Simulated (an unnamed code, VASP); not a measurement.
**Mo60S119: VASP beside the unnamed code**

```
Mo S
1.0
    15.61164    0.00000    0.00000
     0.00000   16.22410    0.00000
     0.00000    0.00000   12.08270
Mo S
60 119
Direct
  0.00116 0.22217 0.25054
  0.10071 0.05649 0.25057
  0.00011 0.11117 0.74942
  0.10018 0.27780 0.74904
  0.00059 0.55504 0.25002
  0.10191 0.38771 0.24813
  0.00008 0.44442 0.74923
  0.10006 0.61105 0.74938
  0.00046 0.88910 0.25084
  0.10041 0.72184 0.25063
  0.00006 0.77777 0.74986
  0.10010 0.94447 0.74957
  0.20329 0.22398 0.24535
  0.30005 0.05760 0.24835
  0.20013 0.11122 0.74913
  0.30004 0.27777 0.74924
  0.20066 0.55440 0.25025
  0.30005 0.38508 0.24514
  0.20009 0.44431 0.74897
  0.30004 0.61102 0.74921
  0.20019 0.88938 0.25036
  0.30005 0.72202 0.25056
  0.20005 0.77775 0.74961
  0.30004 0.94448 0.74939
  0.39680 0.22399 0.24535
  0.49938 0.05649 0.25056
  0.39995 0.11122 0.74913
  0.49990 0.27780 0.74903
  0.39943 0.55440 0.25024
  0.49819 0.38771 0.24812
  0.39999 0.44431 0.74896
  0.50003 0.61105 0.74937
  0.39990 0.88939 0.25035
  0.49969 0.72185 0.25062
  0.40003 0.77775 0.74961
  0.49999 0.94447 0.74956
  0.59894 0.22217 0.25053
  0.69981 0.05567 0.25109
  0.59997 0.11117 0.74941
  0.70001 0.27782 0.74933
  0.59950 0.55505 0.25000
  0.69960 0.38847 0.25007
  0.60000 0.44443 0.74921
  0.70004 0.61109 0.74974
  0.59964 0.88911 0.25083
  0.69987 0.72201 0.25045
  0.60002 0.77777 0.74985
  0.70002 0.94448 0.74996
  0.80005 0.22218 0.25093
  0.90029 0.05567 0.25110
  0.80004 0.11116 0.74973
  0.90007 0.27782 0.74933
  0.80005 0.55520 0.24999
  0.90049 0.38846 0.25008
  0.80004 0.44445 0.74952
  0.90005 0.61109 0.74975
  0.80005 0.88884 0.25083
  0.90023 0.72201 0.25046
  0.80004 0.77779 0.75005
  0.90007 0.94448 0.74997
  0.00012 0.22223 0.61909
  0.10010 0.05557 0.61919
  0.00075 0.11143 0.38104
  0.10536 0.27776 0.37836
  0.00018 0.22237 0.87943
  0.10019 0.05570 0.87954
  0.00020 0.11114 0.12081
  0.10090 0.27634 0.11791
  0.99995 0.55564 0.61927
  0.10007 0.38886 0.61884
  0.00169 0.44336 0.37918
  0.10064 0.61003 0.38046
  0.00016 0.55543 0.87967
  0.10008 0.38889 0.87932
  0.00047 0.44401 0.11963
  0.10070 0.61074 0.12027
  0.99997 0.88888 0.61968
  0.09998 0.72229 0.61948
  0.00036 0.77755 0.38065
  0.10075 0.94526 0.38078
  0.00020 0.88895 0.88003
  0.10015 0.72208 0.87985
  0.00040 0.77780 0.12064
  0.10012 0.94501 0.12051
  0.20040 0.22239 0.61866
  0.30004 0.05558 0.61898
  0.20281 0.11560 0.37847
  0.39738 0.43976 0.37820
  0.20008 0.22228 0.87929
  0.30005 0.05561 0.87946
  0.19937 0.11250 0.11804
  0.30004 0.27759 0.11380
  0.20001 0.55548 0.61897
  0.30004 0.38847 0.61857
  0.20272 0.43976 0.37821
  0.30005 0.61040 0.38059
  0.20010 0.55537 0.87934
  0.30004 0.38887 0.87919
  0.20168 0.44415 0.11780
  0.30005 0.61083 0.12047
  0.20001 0.88886 0.61936
  0.30004 0.72230 0.61933
  0.20024 0.77801 0.38056
  0.30005 0.94636 0.37947
  0.20011 0.88892 0.87975
  0.30005 0.72205 0.87971
  0.20015 0.77783 0.12046
  0.30005 0.94488 0.11987
  0.39968 0.22239 0.61865
  0.49998 0.05557 0.61918
  0.39728 0.11561 0.37847
  0.49474 0.27777 0.37836
  0.40001 0.22228 0.87928
  0.49989 0.05570 0.87953
  0.40072 0.11250 0.11804
  0.49920 0.27635 0.11790
  0.40007 0.55548 0.61897
  0.50001 0.38886 0.61882
  0.49946 0.61003 0.38044
  0.39999 0.55537 0.87933
  0.50000 0.38889 0.87931
  0.39841 0.44415 0.11779
  0.49939 0.61074 0.12025
  0.40007 0.88886 0.61936
  0.50011 0.72229 0.61946
  0.39986 0.77801 0.38055
  0.49934 0.94527 0.38077
  0.39998 0.88892 0.87974
  0.49994 0.72208 0.87983
  0.39994 0.77784 0.12045
  0.49997 0.94502 0.12051
  0.59997 0.22224 0.61908
  0.70010 0.05548 0.61958
  0.59935 0.11143 0.38103
  0.69916 0.27781 0.38069
  0.59990 0.22237 0.87942
  0.69992 0.05575 0.87994
  0.59990 0.11114 0.12080
  0.69978 0.27715 0.12049
  0.60014 0.55564 0.61925
  0.70009 0.38894 0.61917
  0.59840 0.44336 0.37917
  0.69975 0.61049 0.38013
  0.59992 0.55544 0.87966
  0.69994 0.38889 0.87958
  0.59963 0.44401 0.11962
  0.69980 0.61090 0.12012
  0.60012 0.88889 0.61967
  0.70010 0.72230 0.61973
  0.59974 0.77755 0.38064
  0.69984 0.94435 0.38100
  0.59989 0.88895 0.88002
  0.69997 0.72216 0.88011
  0.59970 0.77781 0.12063
  0.69991 0.94454 0.12085
  0.80004 0.22218 0.61933
  0.89999 0.05548 0.61959
  0.80005 0.11119 0.38119
  0.90093 0.27781 0.38070
  0.80004 0.22240 0.87969
  0.90016 0.05575 0.87994
  0.80005 0.11099 0.12094
  0.90032 0.27715 0.12049
  0.80005 0.55564 0.61949
  0.90000 0.38894 0.61917
  0.80005 0.44402 0.37995
  0.90034 0.61049 0.38014
  0.80004 0.55547 0.87991
  0.90013 0.38889 0.87958
  0.80005 0.44394 0.12006
  0.90030 0.61090 0.12013
  0.80005 0.88889 0.61987
  0.89999 0.72230 0.61974
  0.80005 0.77742 0.38062
  0.90025 0.94435 0.38101
  0.80004 0.88898 0.88023
  0.90012 0.72216 0.88012
  0.80005 0.77774 0.12051
  0.90019 0.94453 0.12085
```

Alike in both runs: functional PBE; k mesh 1 × 1 × 1; occupations fermi-dirac, width 0.01 eV; no spin polarisation.

The unnamed code relaxed the structure, and its values are those at the end. VASP's run is a single point on that final structure, the one shown.

```csv
,VASP,unnamed code
version,VASP 6.6.1,unnamed code
potentials or method,"VASP PAW PBE potentials, release 64 (Mo_sv, S)",plane-wave PAW DFT
plane-wave cutoff (eV),400,420
valence electrons in the cell,1554,1554
```

VASP gave:

```
rms of the force components (eV/Å) : 0.006
```

Task: What did the unnamed code give for the same quantities?

Result: rms of the force components (eV/Å): 0.000.

Run times:

- unnamed code: 9.7 s of wall time on 1 NVIDIA H100 GPU, with 4 threads of an AMD EPYC 7R13 (Zen 3).

Each run was timed once on a host shared with other jobs, which can slow it. The unnamed code's time covers its whole relaxation, of 5 steps. The unnamed code was a development build. These times show the scale of the cost.
